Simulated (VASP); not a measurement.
# SiGeS4 (F-43m) in VASP: relaxation of cell and atoms with r2SCAN+rVV10

Aim: the relaxation of cell and atoms of SiGeS4 with r2SCAN+rVV10.

All numbers are computed with VASP 6.6.1; they aren't measurements. Logs are shortened: lines on timing, memory, paths and dates and some standing lists are left out, and cuts for length are marked.

### Step 1. The cell of the first run

It takes space group F-43m (No. 216, cubic). Conventional cell: a = 7.454 Å, b = 7.454 Å, c = 7.454 Å, α = 90.00°, β = 90.00°, γ = 90.00°. Si (site symmetry -43m) has 12 S at 3.09 Å and 4 Ge at 3.23 Å within 4.1 Å. Within 4.1 Å of Ge (site symmetry -43m) lie 12 S at 3.09 Å and 4 Si at 3.23 Å. S (site symmetry 3m) has 6 S at 2.63 to 2.65 Å and 3 Si at 3.09 Å and 3 Ge at 3.09 Å within 3.5 Å.

### Step 2. Relaxation of cell and atoms, r2SCAN+rVV10

File POSCAR:

```
SiGeS4
1.0
    0.0000000000      3.7267563975      3.7267563975
    3.7267563975      0.0000000000      3.7267563975
    3.7267563975      3.7267563975      0.0000000000
Si Ge S
1 1 4
Direct
    0.2500000000      0.2500000000      0.2500000000
    0.0000000000      0.0000000000      0.0000000000
    0.6245308532      0.6245308532      0.6245308532
    0.6245308532      0.6245308532      0.1264074403
    0.6245308532      0.1264074403      0.6245308532
    0.1264074403      0.6245308532      0.6245308532
```

File INCAR.step1:

```
PREC     = Accurate       # precision mode
ENCUT    = 550            # plane-wave cutoff, eV
ISMEAR   = -1             # smearing method
SIGMA    = 0.03           # smearing width, eV
LREAL    = False          # projectors in reciprocal space
LASPH    = True           # aspherical terms in the spheres
NELM     = 120            # most SCF steps
GGA      = PE             # functional
ALGO     = Normal         # electronic algorithm
EDIFF    = 1E-5           # SCF threshold, eV
LWAVE    = True           # write WAVECAR
LCHARG   = False          # write CHGCAR
GGA_COMPAT= False        
IBRION   = 2              # ionic algorithm
ISIF     = 3              # what is computed and relaxed
EDIFFG   = -0.005         # ionic threshold
NELMIN   = 4            
NSW      = 100            # ionic steps
```

File INCAR.step2:

```
PREC     = Accurate       # precision mode
ENCUT    = 550            # plane-wave cutoff, eV
EDIFF    = 1E-7           # SCF threshold, eV
ISMEAR   = -1             # smearing method
SIGMA    = 0.03           # smearing width, eV
LREAL    = False          # projectors in reciprocal space
LASPH    = True           # aspherical terms in the spheres
NELM     = 120            # most SCF steps
ALGO     = Normal         # electronic algorithm
ISIF     = 3              # what is computed and relaxed
LWAVE    = False          # write WAVECAR
LCHARG   = False          # write CHGCAR
METAGGA  = R2SCAN         # meta-GGA
LMIXTAU  = True         
LUSE_VDW = True         
IVDW_NL  = 2            
BPARAM   = 11.95        
CPARAM   = 0.0093       
IBRION   = 2              # ionic algorithm
NSW      = 100            # ionic steps
EDIFFG   = -0.01          # ionic threshold
ISTART   = 1            
GGA_COMPAT= False        
NELMIN   = 4
```

File KPOINTS:

```
Automatic mesh
0
Gamma
  6 6 6
```

Potentials or basis: VASP PAW PBE potentials, release 64 (Si, Ge_d, S).

Launch:

```
cat potpaw_PBE.64/Si/POTCAR potpaw_PBE.64/Ge_d/POTCAR potpaw_PBE.64/S/POTCAR > POTCAR
cp INCAR.step1 INCAR
mpirun -np 1 vasp_std > vasp.out
cp INCAR.step2 INCAR
mpirun -np 1 vasp_std > vasp.out
```

OUTCAR:

```text
PREC = Accurate
   ENCUT = 550
   EDIFF = 1E-7
   ISMEAR = -1
   LREAL = False
   LASPH = True
   NELM = 120
   ISIF = 3
   METAGGA = R2SCAN
   IVDW_NL = 2
   BPARAM = 11.95
   IBRION = 2
   NSW = 100
   EDIFFG = -0.01
   ISTART = 1
   NELMIN = 4

 ion  position               nearest neighbor table
   1  0.250  0.250  0.250-
   2  0.000  0.000  0.000-
   3  0.625  0.625  0.625-   4 2.63   5 2.63   6 2.63   6 2.65   5 2.65   4 2.65
   4  0.625  0.625  0.126-   3 2.63   5 2.63   6 2.63   5 2.65   6 2.65   3 2.65
   5  0.625  0.126  0.625-   3 2.63   4 2.63   6 2.63   6 2.65   4 2.65   3 2.65
   6  0.126  0.625  0.625-   3 2.63   4 2.63   5 2.63   5 2.65   4 2.65   3 2.65

  LATTYP: Found a face centered cubic cell.
 ALAT       =     7.4535127950

  Lattice vectors:

 A1 = (   0.0000000000,   3.7267563975,   3.7267563975)
 A2 = (   3.7267563975,   0.0000000000,   3.7267563975)
 A3 = (   3.7267563975,   3.7267563975,   0.0000000000)

Analysis of symmetry for initial positions (statically):
=====================================================================
 Subroutine PRICEL returns:
 Original cell was already a primitive cell.

 Routine SETGRP: Setting up the symmetry group for a
 face centered cubic supercell.

 Subroutine GETGRP returns: Found 24 space group operations
 (whereof 24 operations were pure point group operations)
 out of a pool of 48 trial point group operations.

The static configuration has the point symmetry T_d .

Analysis of symmetry for dynamics (positions and initial velocities):
=====================================================================
 Subroutine PRICEL returns:
 Original cell was already a primitive cell.

 Routine SETGRP: Setting up the symmetry group for a
 face centered cubic supercell.

 Subroutine GETGRP returns: Found 24 space group operations
 (whereof 24 operations were pure point group operations)
 out of a pool of 48 trial point group operations.

The dynamic configuration has the point symmetry T_d .

 Subroutine INISYM returns: Found 24 space group operations
 (whereof 24 operations are pure point group operations),
 and found     1 'primitive' translations

----------------------------------------------------------------------------------------

                                     Primitive cell

  volume of cell :     103.5197

  direct lattice vectors                    reciprocal lattice vectors
     0.000000000  3.726756397  3.726756397    -0.134164927  0.134164927  0.134164927
     3.726756397  0.000000000  3.726756397     0.134164927 -0.134164927  0.134164927
[... 76 lines left out ...]
   ISTART =      1    job   : 0-new  1-cont  2-samecut
   ICHARG =      0    charge: 1-file 2-atom 10-const
   ISPIN  =      1    spin polarized calculation?
   LNONCOLLINEAR =      F non collinear calculations
   LSORBIT =      F    spin-orbit coupling
   LASPH  =      T    aspherical Exc in radial PAW
   ENCUT  =  550.0 eV  40.42 Ry    6.36 a.u.  10.08 10.08 10.08*2*pi/ulx,y,z
   NELM   =    120;   NELMIN=  4; NELMDL=  0     # of ELM steps
   EDIFF  = 0.1E-06   stopping-criterion for ELM
   LREAL  =      F    real-space projection
   EDIFFG = -.1E-01   stopping-criterion for IOM
   NSW    =    100    number of steps for IOM
   IBRION =      2    ionic relax: 0-MD 1-quasi-New 2-CG
   NFREE  =      1    steps in history (QN), initial steepest desc. (CG)
   ISIF   =      3    stress and relaxation
   ISYM   =      2    0-nonsym 1-usesym 2-fastsym
   POTIM  = 0.5000    time-step for ionic-motion
   TEBEG  =    0.0;   TEEND  =   0.0 temperature during run
   PSTRESS=    0.0 pullay stress
   NELECT =      42.0000    total number of electrons
   NUPDOWN=      -1.0000    fix difference up-down
   EMIN   =  10.00;   EMAX   =-10.00  energy-range for DOS
   EFERMI =   0.00;   METHOD = LEGACY
   ISMEAR =    -1;   SIGMA  =   0.03  broadening in eV -4-tet -1-fermi 0-gaus
   EFERMI_NEDOS =   21; number of points for ismear=-14 and -15
   IALGO  =     38    algorithm
   IMIX   =      4    mixing-type and parameters
     AMIX     =   0.40;   BMIX     =  1.00
     AMIX_MAG =   1.60;   BMIX_MAG =  1.00
  volume/ion in A,a.u.               =      17.25       116.43
  Fermi-wavevector in a.u.,A,eV,Ry     =   1.211947  2.290248 19.984445  1.468815
  Thomas-Fermi vector in A             =   2.347446
   LORBIT       =      0    0 simple, 1 ext, 2 COOP (PROOUT), +10 PAW based schemes
   METAGGA = R2SCAN    functional components
   LHFCALC =     F    Hartree Fock is set to
   AEXX    =    0.0000 exact exchange contribution
   IVDW_NL    =     2    kernel type
   BPARAM     =11.9500
   IVDW    =     0    specifies the selected vdW correction
   LEPSILON=     F    determine dielectric tensor
   LRPA    =     F    only Hartree local field effects (RPA)
 conjugate gradient relaxation of ions
 non-spin polarized calculation
  energy-cutoff  :      550.00
  volume of cell :      103.52
 maximum number of plane-waves:      3071
   NGX = 21   NGY = 21   NGZ = 21

--------------------------------------- Ionic step        1  -------------------------------------------

 number of electron      42.0000013 magnetization

 Free energy of the ion-electron system (eV)
  ---------------------------------------------------
  ext. energy  EPLUGINS =         0.00000000
  ---------------------------------------------------
  free energy    TOTEN  =       -46.78029562 eV

  energy without entropy =      -46.76467652  energy(sigma->0) =      -46.77248607

------------------------ aborting loop because EDIFF is reached ----------------------------------------

  FORCE on cell =-STRESS in cart. coord.  units (eV):
  Direction    XX          YY          ZZ          XY          YZ          ZX
  --------------------------------------------------------------------------------------
  -------------------------------------------------------------------------------------
  Total        0.3180778      0.3180778      0.3180778      0.0000000     -0.0000000     -0.0000000
  in kB        4.9228998      4.9228998      4.9228998      0.0000000     -0.0000000     -0.0000000
  external PRESSURE =       4.9228998 kB  Pullay stress =       0.0000000 kB
[... 107 lines left out ...]
--------------------------------------- Ionic step        4  -------------------------------------------

 number of electron      42.0000017 magnetization

 Free energy of the ion-electron system (eV)
  ---------------------------------------------------
  ext. energy  EPLUGINS =         0.00000000
  ---------------------------------------------------
  free energy    TOTEN  =       -46.78188808 eV

  energy without entropy =      -46.76605754  energy(sigma->0) =      -46.77397281

 E-fermi :   7.4486     XC(G=0): -11.5097

 val. band max:        7.4352596980   @ k =  -0.3333   0.1667   0.0000
 cond. band min:       7.4908172813   @ k =  -0.1667   0.1667   0.0000
 fundamental gap:      0.0555575833
 Fermi energy:         7.4486336605

 k-point     1 :       0.0000    0.0000    0.0000
  band No.  band energies     occupation
      1     -18.6061      2.00000
      2     -18.6061      2.00000
      3     -18.6061      2.00000
      4     -18.6051      2.00000
      5     -18.6051      2.00000
      6     -10.3151      2.00000
[... 470 lines left out ...]
  FREE ENERGIE OF THE ION-ELECTRON SYSTEM (eV)
  ---------------------------------------------------
  free  energy   TOTEN  =       -46.7818880777 eV

  energy  without entropy=      -46.7660575375  energy(sigma->0) =      -46.77397281

 reached required accuracy - stopping structural energy minimisation
```

OUTCAR.step1:

```text
PREC = Accurate
   ENCUT = 550
   ISMEAR = -1
   LREAL = False
   LASPH = True
   NELM = 120
   GGA = PE
   EDIFF = 1E-5
   IBRION = 2
   ISIF = 3
   EDIFFG = -0.005
   NELMIN = 4
   NSW = 100

[... 405 lines left out ...]
 cond. band min:       7.4969201477   @ k =   0.5000   0.0000   0.0000
 fundamental gap:      0.0342835482
 Fermi energy:         7.4646338422

 k-point     1 :       0.0000    0.0000    0.0000
  band No.  band energies     occupation
      1     -17.8251      2.00000
      2     -17.8251      2.00000
      3     -17.8251      2.00000
      4     -17.8240      2.00000
      5     -17.8240      2.00000
      6      -9.4186      2.00000
[... 470 lines left out ...]
  FREE ENERGIE OF THE ION-ELECTRON SYSTEM (eV)
  ---------------------------------------------------
  free  energy   TOTEN  =       -20.4957068082 eV

  energy  without entropy=      -20.4800397313  energy(sigma->0) =      -20.48787327

 reached required accuracy - stopping structural energy minimisation
```

OSZICAR.step1:

```text
N       E                     dE             d eps       ncg     rms          rms(c)
DAV:   1     0.327413256018E+03    0.32741E+03   -0.20510E+04   996   0.271E+03
DAV:   2     0.271466263748E+02   -0.30027E+03   -0.29411E+03   921   0.655E+02
DAV:   3    -0.179544561096E+02   -0.45101E+02   -0.44140E+02  1022   0.146E+02
[... 63 lines left out ...]
       N       E                     dE             d eps       ncg     rms          rms(c)
DAV:   1    -0.204957006612E+02   -0.99084E-05   -0.14959E-03   800   0.224E-01    0.323E-02
DAV:   2    -0.204957083434E+02   -0.76822E-05   -0.12667E-04   999   0.666E-02    0.988E-03
DAV:   3    -0.204957071968E+02    0.11466E-05   -0.48298E-06   461   0.185E-02    0.551E-03
DAV:   4    -0.204957068082E+02    0.38859E-06   -0.16504E-06   406   0.104E-02
  10 F= -.20495707E+02 E0= -.20487873E+02  d E =-.161235E-04
```

It took 16 min on 1 thread of Oxide Virtual Turin-like, shared host; peak memory 0.48 GiB.

What came out:

| Property | Result |
| --- | --- |
| Free energy | -46.7819 eV |
| Relaxed volume | 17.39 Å³/atom |
| Relaxed cell | a = 5.284 Å, b = 5.284 Å, c = 5.284 Å, α = 60.00°, β = 60.00°, γ = 60.00° |
| Space group after relaxing (to 0.1 Å) | F-43m (No. 216) |
| Energy gained by relaxing | 0.3 meV/atom |
| Ionic steps | 4 |
| Pressure after relaxing | 0.0 GPa |
| Largest force after relaxing | 0.010 eV/Å |
| Band gap on the k mesh | zero (bands 21 and 22 overlap by 1.34 eV) |

Forces on the atoms (eV/Å):
```
Si   0.000  0.000  0.000
Ge   0.000  0.000  0.000
S    0.006  0.006  0.006
S   -0.006 -0.006  0.006
S   -0.006  0.006 -0.006
S    0.006 -0.006 -0.006
```

The path:
| step | energy change (eV) | largest force (eV/Å) | pressure (GPa) | volume (Å³) |
| --- | --- | --- | --- | --- |
| 1 | 0.0000 | 0.0465 | 0.49 | 103.52 |
| 2 | -0.0015 | 0.0222 | -0.01 | 104.32 |
| 3 | -0.0015 | 0.0209 | -0.04 | 104.36 |
| 4 | -0.0016 | 0.0096 | -0.02 | 104.33 |

Final structure:
```
CELL_PARAMETERS angstrom
0.00000 3.73643 3.73643
3.73643 0.00000 3.73643
3.73643 3.73643 0.00000
ATOMIC_POSITIONS crystal
Si 0.25000 0.25000 0.25000
Ge 0.00000 0.00000 0.00000
S 0.62480 0.62480 0.62480
S 0.62480 0.62480 0.12560
S 0.62480 0.12560 0.62480
S 0.12560 0.62480 0.62480
```

Caveat: the PAW data sets were made with another functional, which shifts forces and pressure a little.

The gap in the log of VASP goes by the Fermi energy; the results here count the filled bands.